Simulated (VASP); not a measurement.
Runs of VASP 6.6.1 on C. The structure is that of space group Fd-3m (No. 227), or close to it. The cells are those of the table. 

```csv
cell,gap on the mesh (eV),pressure (GPa),largest force (eV/Å)
"a = 2.459, b = 2.523, c = 2.523 Å, angles 61.7, 60.8, 60.8°, 2 atoms",3.73,(b),0.14
"a = 2.538, b = 2.522, c = 2.522 Å, angles 59.6, 59.8, 59.8°, 2 atoms",(c),-12.3,0.04
"a = 2.569, b = 2.522, c = 2.522 Å, angles 58.8, 59.4, 59.4°, 2 atoms",(a),-11.7,0.11
"a = 2.617, b = 2.523, c = 2.523 Å, angles 57.5, 58.8, 58.8°, 2 atoms",3.26,-9.4,0.22
"a = 2.601, b = 2.523, c = 2.523 Å, angles 57.9, 59.0, 59.0°, 2 atoms",3.49,-10.3,0.18
```

Alike in all rows: task single point; level LDA; potentials or basis VASP PAW LDA potentials, release 64 (C); no spin polarisation; k mesh 12 × 12 × 12; cutoff (eV) 600; smearing methfessel-paxton 0.4 eV.

Question: Fill in the values left out.

Answer: (a) 3.92; (b) -11.1; (c) 4.11.

Caveats: the cell stands under tension.

A k mesh can miss the band edges.

Timing: 5 timed runs behind this (LDA single point; inputs of 2 atoms) needed 16 to 26 s of wall time each (median 21 s), on one MPI rank of Intel Xeon (Emerald Rapids) or Intel Xeon 8481C. Launch command: `mpirun -np 1 vasp_std > vasp.out`. The hosts were shared with other jobs.
